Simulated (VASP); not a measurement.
**Cu: single point with r2SCAN**

The system is Cu.

```
Cu
1.0
     2.53410    0.00000    0.00000
    -1.26705    2.10681    0.00000
     0.00000    0.00000    4.11257
Cu
2
Cartesian
  0.0000 1.4045 1.0281
  1.2670 0.7023 3.0844
```

This cell differs from its parent crystal: strain -0.0400 x Voigt [0, 1, 0, 0, 0, 0].

| Item | Value |
| --- | --- |
| Program | VASP 6.6.1 |
| Task | single point |
| Functional | r2SCAN |
| Potentials or basis | VASP PAW PBE potentials, release 64 (Cu) |
| Cutoff | 520 eV |
| k mesh | 24 × 24 × 12 |
| Occupations | gaussian, width 0.15 eV |
| Spin | no spin polarisation |
| Dipole correction | no |
| Further INCAR settings | ALGO = Normal; EDIFF = 1e-07; NBANDS = 18 |

| Item | Value |
| --- | --- |
| Pressure | 8.5 GPa |
| Largest force | 0.078 eV/Å |
| Band gap on the k mesh | zero (bands 11 and 12 overlap by 6.59 eV) |

Forces on the atoms (eV/Å):
```
Cu   0.000 -0.078  0.000
Cu   0.000  0.078  0.000
```

Stress tensor (GPa, compression positive):
```
 6.33  0.00  0.00
 0.00 12.34  0.00
 0.00  0.00  6.95
```

Levels at points of the mesh, in eV from the Fermi level:
```tsv
k point	band 8	band 9	band 10	band 11	band 12	band 13	band 14	band 15
(0.00, 0.00, 0.00)	-2.75	-2.70	-1.95	-1.90	-1.41	4.16	22.65	23.66
(0.50, 0.00, 0.00)	-1.81	-1.77	-1.71	-0.07	1.72	8.23	8.77	11.26
(0.00, 0.50, 0.00)	-1.81	-1.74	-1.64	0.21	2.16	8.78	9.30	11.72
(0.00, 0.00, 0.50)	-3.20	-2.20	-2.20	-2.13	-2.13	13.24	13.24	23.53
(0.50, 0.00, 0.50)	-2.13	-1.74	-1.74	0.33	0.33	5.36	5.36	18.41
(0.00, 0.50, 0.50)	-2.07	-1.68	-1.68	0.75	0.75	5.96	5.96	16.85
```

Run time: 11 min on 1 thread of AMD EPYC 9R45 96-Core Processor (Zen 5), on a shared host, peak memory 0.4 GiB.

Caveat: the cell differs from its parent crystal (strain -0.0400 x Voigt [0, 1, 0, 0, 0, 0]); the stress differs along the axes, from 6 to 12 GPa; the PAW data sets were made with another functional, which shifts forces and pressure a little.
